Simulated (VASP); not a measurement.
Wanted: the native input for a VASP 6.6.1 run.

```yaml
Task: electric field gradients
Functional: PBE
Potentials_or_basis: VASP PAW PBE potentials, release 64 (Al, O, N)
Cutoff: 520 eV
k_mesh: 2 × 2 × 2, shifted
Occupations: fermi-dirac, width 0.01 eV
Spin: collinear spin
Fixed_moment: 2 μB
Dipole_correction: no
Further_INCAR_settings: LREAL = Auto; ALGO = Normal; EDIFF = 1e-08; NBANDS = 88; ISYM = -1
```

The structure of Al15N15O (a cell with a defect) lies in POSCAR:

```
Al15N15O
1.0
    6.2595139128      0.0000000578      0.0000000000
   -3.1297570064      5.4208980350      0.0000000000
    0.0000000000      0.0000000000     10.0348065929
Al O N
15 1 15
Direct
    0.3339123700      0.1683017992      0.2517760653
    0.3369962538      0.1662624986      0.7511146094
    0.1673217816      0.3356418600      1.0004185717
    0.3394946178      0.6696261838      0.2519266011
    0.1714818985      0.8354260642      0.4981343105
    0.3385648802      0.6758112994      0.7479443661
    0.1674906658      0.8345954502      1.0013803471
    0.8319788204      0.1623902144      0.2511249514
    0.6666813708      0.3312279909      0.4981366178
    0.8279957909      0.1650329078      0.7479241854
    0.6678430969      0.3355040977      1.0012595450
    0.8356523230      0.6668119464      0.2488670967
    0.6723335846      0.8280449909      0.5026429269
    0.8362514119      0.6673505938      0.7499191325
    0.6692843441      0.8336600718      0.9985635010
    0.3421019446      0.1605606455      0.4355078901
    0.1686986652      0.3329767867      0.1919601989
    0.3333924846      0.1690216697      0.9410079279
    0.1691380471      0.3353294953      0.7131641186
    0.3604773826      0.7074748495      0.4355281947
    0.1705840247      0.8346176298      0.1902835411
    0.3338025572      0.6706717197      0.9394790527
    0.1701864441      0.8372068129      0.6875606974
    0.7918554301      0.1394290852      0.4347417525
    0.6675407678      0.3320620667      0.1900639470
    0.8320667517      0.1694248910      0.9393481059
    0.6663166284      0.3331140323      0.6874519781
    0.8374463185      0.6648825370      0.4391098872
    0.6712807706      0.8302606451      0.1859020779
    0.8350366416      0.6680176350      0.9388764086
    0.6713684571      0.8323485204      0.6923063384
```

These files were run (other wordings do the same):

INCAR

```
PREC = Accurate
ENCUT = 520
EDIFF = 1E-8
ISMEAR = -1
SIGMA = 0.01
LREAL = Auto
LASPH = True
NELM = 200
ALGO = Normal
ISIF = 2
LWAVE = False
LCHARG = False
ISPIN = 2
MAGMOM = 0 0 0 0 0 0 0 0 0 0 0 0 0 0 0 0.02 0.02 0.05 0.53 0.39 0.01 0.05 0 0.4 0.01 0.05 0 0.01 0.01 0 0
LORBIT = 11
NUPDOWN = 2.0
GGA = PE
LEFG = True
NBANDS = 88
GGA_COMPAT = False
ISYM = -1
KPAR = 1
```

KPOINTS

```
explicit points
4
Reciprocal
  0.25000000   0.25000000   0.25000000 2
  0.25000000   0.25000000   0.75000000 2
  0.25000000   0.75000000   0.25000000 2
  0.25000000   0.75000000   0.75000000 2
```

Potentials or basis: VASP PAW PBE potentials, release 64 (Al, O, N).

The run is started by

```bash
$ cat potpaw_PBE.64/Al/POTCAR potpaw_PBE.64/O/POTCAR potpaw_PBE.64/N/POTCAR > POTCAR
$ mpirun -np 4 vasp_std > vasp.out
```

Results of the run:

```yaml
Pressure: 0.8 GPa
Largest_force: 0.364 eV/Å
Net_moment: 2.00 μB per cell
Site_moments: Al -0.00, -0.01, +0.00 (each value once); O +0.02; N +0.02, +0.04, +0.46, +0.34, +0.01, +0.00, +0.35 (each value once) μB
Largest_electric_field_gradient_by_atom: Al +15.1, +8.5, +3.9, -10.8, -22.1, +13.6, +2.1, -10.4, -21.6, +13.3, +5.5, -14.8, -3.6, +3.6 (each value once); O -55.8; N +1.9, +3.6, +89.7, +53.7, +4.0, -2.4, +56.3, +4.1, -2.2, +6.3, -4.7, -1.1, +5.7 (each value once) V/Å²
Valence_electrons_inside_the_program's_atomic_spheres: Al 0.78, 0.81, 0.79, 0.80, 0.83 (each value once); O 5.12; N 3.83, 3.84, 3.74, 3.78, 3.85, 3.86 (each value once)
```

Caveat: without QUAD_EFG the Cq values of the log hold for a quadrupole moment of 1 mb, not for the nuclei; the total moment is fixed, so each spin has its own Fermi level and the state may be an excited one.

It took 2.7 min on 4 MPI ranks on Intel(R) Xeon(R) 6975P-C (Granite Rapids) (shared host), peak memory 0.28 GiB a rank.
